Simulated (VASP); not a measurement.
# Ta4In (F-43m) in VASP: single point with PBE

Aim: the single point of Ta4In with PBE.

All numbers are computed with VASP 6.6.1; they aren't measurements. Logs are shortened: lines on timing, memory, paths and dates and some standing lists are left out, and cuts for length are marked.

### 1 The cell of the first run

It takes space group F-43m (No. 216, cubic). Conventional cell: a = 7.818 Å, b = 7.818 Å, c = 7.818 Å, α = 90.00°, β = 90.00°, γ = 90.00°. Within 3.6 Å of Ta (site symmetry 3m) lie 6 Ta at 2.74 to 2.78 Å and 3 In at 3.24 Å. In (site symmetry -43m) has 12 Ta at 3.24 Å within 4.3 Å.

The cell was generated, and may not be a known phase.

### 2 Single point, PBE

File INCAR:

```
ALGO = Normal
EDIFF = 1E-6
ENCUT = 500
GGA = PE
GGA_COMPAT = False
ISIF = 2
ISMEAR = 0
LASPH = True
LCHARG = False
LREAL = False
LWAVE = False
NBANDS = 36
NELM = 120
PREC = Accurate
SIGMA = 0.2
```

File KPOINTS:

```
k-points
0
Gamma
  4 4 4
```

File POSCAR:

```
Ta4In
1.0
    0.0000000000      3.9089402891      3.9089402891
    3.9089402891      0.0000000000      3.9089402891
    3.9089402891      3.9089402891      0.0000000000
Ta In
4 1
Direct
    0.8758835053      0.8758835053      0.8758835053
    0.8758835053      0.8758835053      0.3723494840
    0.8758835053      0.3723494840      0.8758835053
    0.3723494840      0.8758835053      0.8758835053
    0.5000000000      0.5000000000      0.5000000000
```

Potentials or basis: VASP PAW PBE potentials, release 64 (Ta_pv, In_d).

On the command line:

```console
> cat potpaw_PBE.64/Ta_pv/POTCAR potpaw_PBE.64/In_d/POTCAR > POTCAR
> mpirun -np 1 vasp_std > vasp.out
```

OUTCAR:

```text
EDIFF = 1E-6
   ENCUT = 500
   GGA = PE
   ISIF = 2
   ISMEAR = 0
   LASPH = True
   LREAL = False
   NELM = 120
   PREC = Accurate

 ion  position               nearest neighbor table
   1  0.876  0.876  0.876-   2 2.74   3 2.74   4 2.74   2 2.78   3 2.78   4 2.78   5 3.24   5 3.24
                             5 3.24
   2  0.876  0.876  0.372-   1 2.74   3 2.74   4 2.74   1 2.78   3 2.78   4 2.78   5 3.24   5 3.24
                             5 3.24
   3  0.876  0.372  0.876-   1 2.74   2 2.74   4 2.74   2 2.78   1 2.78   4 2.78   5 3.24   5 3.24
                             5 3.24
   4  0.372  0.876  0.876-   1 2.74   2 2.74   3 2.74   1 2.78   2 2.78   3 2.78   5 3.24   5 3.24
                             5 3.24
   5  0.500  0.500  0.500-   2 3.24   3 3.24   4 3.24   1 3.24   1 3.24   1 3.24   3 3.24   2 3.24
                             4 3.24   2 3.24   4 3.24   3 3.24

  LATTYP: Found a face centered cubic cell.
 ALAT       =     7.8178805782

  Lattice vectors:

 A1 = (   0.0000000000,   3.9089402891,   3.9089402891)
 A2 = (   3.9089402891,   0.0000000000,   3.9089402891)
 A3 = (   3.9089402891,   3.9089402891,   0.0000000000)

Analysis of symmetry for initial positions (statically):
=====================================================================
 Subroutine PRICEL returns:
 Original cell was already a primitive cell.

 Routine SETGRP: Setting up the symmetry group for a
 face centered cubic supercell.

 Subroutine GETGRP returns: Found 24 space group operations
 (whereof 24 operations were pure point group operations)
 out of a pool of 48 trial point group operations.

The static configuration has the point symmetry T_d .

Analysis of symmetry for dynamics (positions and initial velocities):
=====================================================================
 Subroutine PRICEL returns:
 Original cell was already a primitive cell.

 Routine SETGRP: Setting up the symmetry group for a
 face centered cubic supercell.

 Subroutine GETGRP returns: Found 24 space group operations
 (whereof 24 operations were pure point group operations)
 out of a pool of 48 trial point group operations.

The dynamic configuration has the point symmetry T_d .

 Subroutine INISYM returns: Found 24 space group operations
 (whereof 24 operations are pure point group operations),
 and found     1 'primitive' translations

[... 83 lines left out ...]
   EDIFF  = 0.1E-05   stopping-criterion for ELM
   LREAL  =      F    real-space projection
   EDIFFG = 0.1E-04   stopping-criterion for IOM
   NSW    =      0    number of steps for IOM
   IBRION =     -1    ionic relax: 0-MD 1-quasi-New 2-CG
   NFREE  =      0    steps in history (QN), initial steepest desc. (CG)
   ISIF   =      2    stress and relaxation
   ISYM   =      2    0-nonsym 1-usesym 2-fastsym
   POTIM  = 0.5000    time-step for ionic-motion
   TEBEG  =    0.0;   TEEND  =   0.0 temperature during run
   PSTRESS=    0.0 pullay stress
   NELECT =      57.0000    total number of electrons
   NUPDOWN=      -1.0000    fix difference up-down
   EMIN   =  10.00;   EMAX   =-10.00  energy-range for DOS
   EFERMI =   0.00;   METHOD = LEGACY
   ISMEAR =     0;   SIGMA  =   0.20  broadening in eV -4-tet -1-fermi 0-gaus
   EFERMI_NEDOS =   21; number of points for ismear=-14 and -15
   IALGO  =     38    algorithm
   IMIX   =      4    mixing-type and parameters
     AMIX     =   0.40;   BMIX     =  1.00
     AMIX_MAG =   1.60;   BMIX_MAG =  1.00
  volume/ion in A,a.u.               =      23.89       161.23
  Fermi-wavevector in a.u.,A,eV,Ry     =   1.279275  2.417480 22.266557  1.636546
  Thomas-Fermi vector in A             =   2.411770
   LORBIT       =      0    0 simple, 1 ext, 2 COOP (PROOUT), +10 PAW based schemes
   GGA     = PE    functional components
   LHFCALC =     F    Hartree Fock is set to
   AEXX    =    0.0000 exact exchange contribution
   IVDW    =     0    specifies the selected vdW correction
   LEPSILON=     F    determine dielectric tensor
   LRPA    =     F    only Hartree local field effects (RPA)
 non-spin polarized calculation
 Gauss-broadening in eV      SIGMA  =   0.20
  energy-cutoff  :      500.00
  volume of cell :      119.46
 maximum number of plane-waves:      3071
   NGX = 21   NGY = 21   NGZ = 21

 number of electron      57.0000003 magnetization

 Free energy of the ion-electron system (eV)
  ---------------------------------------------------
  ext. energy  EPLUGINS =         0.00000000
  ---------------------------------------------------
  free energy    TOTEN  =       -44.75950739 eV

  energy without entropy =      -44.63798322  energy(sigma->0) =      -44.69874530

 E-fermi :   4.4338     XC(G=0): -10.7910

 val. band max:        4.3516702990   @ k =  -0.2500   0.5000   0.2500
 cond. band min:       4.4807412370   @ k =  -0.2500   0.5000   0.2500
 fundamental gap:      0.1290709380
 Fermi energy:         4.4338323533

 k-point     1 :       0.0000    0.0000    0.0000
  band No.  band energies     occupation
      1     -30.6772      2.00000
      2     -30.1166      2.00000
      3     -30.1166      2.00000
      4     -30.1166      2.00000
      5     -29.9412      2.00000
      6     -29.9412      2.00000
[... 301 lines left out ...]
     35       6.4177      0.00000
     36       6.7667      0.00000

------------------------ aborting loop because EDIFF is reached ----------------------------------------

  FORCE on cell =-STRESS in cart. coord.  units (eV):
  Direction    XX          YY          ZZ          XY          YZ          ZX
  --------------------------------------------------------------------------------------
  -------------------------------------------------------------------------------------
  Total        0.0521229      0.0521229      0.0521229      0.0000000      0.0000000     -0.0000000
  in kB        0.6990888      0.6990888      0.6990888      0.0000000      0.0000000     -0.0000000
  external PRESSURE =       0.6990888 kB  Pullay stress =       0.0000000 kB

 VOLUME and BASIS-vectors are now :
 -----------------------------------------------------------------------------
  energy-cutoff  :      500.00
  volume of cell :      119.46
      direct lattice vectors                 reciprocal lattice vectors
     0.000000000  3.908940289  3.908940289    -0.127911905  0.127911905  0.127911905
     3.908940289  0.000000000  3.908940289     0.127911905 -0.127911905  0.127911905
     3.908940289  3.908940289  0.000000000     0.127911905  0.127911905 -0.127911905

 POSITION                                       TOTAL-FORCE (eV/Angst)
 -----------------------------------------------------------------------------------
      6.84755      6.84755      6.84755        -0.000571     -0.000571     -0.000571
      4.87927      4.87927      6.84755         0.000571      0.000571     -0.000571
      4.87927      6.84755      4.87927         0.000571     -0.000571      0.000571
      6.84755      4.87927      4.87927        -0.000571      0.000571      0.000571
      3.90894      3.90894      3.90894         0.000000      0.000000     -0.000000
 -----------------------------------------------------------------------------------
    total drift:                                0.000000      0.000000      0.000000

  FREE ENERGIE OF THE ION-ELECTRON SYSTEM (eV)
  ---------------------------------------------------
  free  energy   TOTEN  =       -44.7595073904 eV

  energy  without entropy=      -44.6379832177  energy(sigma->0) =      -44.69874530
```

Wall time 38 s (1 thread of Intel Xeon 8481C, shared host); peak memory 0.25 GiB.

What came out:

* Free energy: -44.7595 eV
* Pressure: 0.1 GPa
* Band gap on the k mesh: zero (an odd number of electrons rules out a gap without spin polarisation)

Caveat: spin-orbit coupling is left out, which moves the levels of the heavy elements.

The gap in the log of VASP goes by the Fermi energy; the results here count the filled bands.